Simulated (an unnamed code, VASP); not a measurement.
C: VASP beside the unnamed code

Contents of INCAR:

```
SYSTEM = C
PREC = Accurate ; ENCUT = 520
EDIFF = 1E-6 ; ISMEAR = -1
SIGMA = 0.05 ; LREAL = .FALSE.
LASPH = .TRUE. ; NELM = 120
ALGO = Normal ; ISIF = 2
LWAVE = .FALSE. ; LCHARG = .FALSE.
GGA = PE ; NBANDS = 11
GGA_COMPAT = .FALSE. ; NELMDL = -8
```

File KPOINTS:

```
regular mesh
0
G
  19 19 1
  0 0 0
```

Contents of POSCAR:

```
C
1.0
    2.4562275060      0.0000000000      0.0000000000
   -1.2281137530      2.1271554177      0.0000000000
    0.0000000000      0.0000000000     15.0001609735
C
2
Direct
    0.6666666700      0.3333333300      0.5000053700
    0.0000000000      0.0000000000      0.4993279705
```

Input for the unnamed code:

```yaml
crystal:
  lattice:
    - [2.456227506, 0.0, 0.0]
    - [-1.228113753, 2.1271554177, 0.0]
    - [0.0, 0.0, 15.0001609735]
  atoms:
    - { symbol: C, position: [0.66666667, 0.33333333, 0.50000537] }
    - { symbol: C, position: [0.0, 0.0, 0.4993279705] }
hamiltonian:
  xc: pbe
  pseudopotentials:
    kind: all_electron
    lapw: { basis_error: 0.0001, muffin_tin_radii: { C: 0.619 } }
kpoints:
  mp_grid: { grid: [19, 19, 1] }
scf:
  occupations: { method: fermi_dirac, width: 0.05 }
  convergence: { dr2_threshold: 1.0e-09 }
output:
  eigenvalues: true
  forces: true
```

Alike in both runs: task single point; functional PBE; k mesh 19 × 19 × 1; occupations fermi-dirac, width 0.05 eV; no spin polarisation.

|  | VASP | unnamed code |
| --- | --- | --- |
| version | VASP 6.6.1 | unnamed code |
| potentials or method | VASP PAW PBE potentials, release 64 (C), cutoff 520 eV | all-electron LAPW, scalar-relativistic |

The unnamed code gave:

| Quantity | Value |
| --- | --- |
| gap on the k mesh at the Fermi level (eV) | 1.04 |
| least direct gap on the mesh (eV) | 1.04 |
| rms of the force components (eV/Å) | 0.099 |

Q: Which values does VASP return?

A: gap on the k mesh at the Fermi level (eV): 1.04; least direct gap on the mesh (eV): 1.04; rms of the force components (eV/Å): 0.098.

Atom by atom the forces differ by 0.001 eV/Å (rms over components). The unnamed code ran all-electron here, and VASP with PAW potentials.

Time and hardware:

- unnamed code: 30 s of wall time on 2 threads of an Intel Xeon at 2.7 GHz, started by `dft run input.yaml --threads 2 --pin off --max-ram 5120MiB --backend cpu --events-out ev --progress --plain --runs-dir out`.

Each time is that of a single run on a shared host, so it is rough. A run may also have computed things that aren't shown. The unnamed code was a development build.
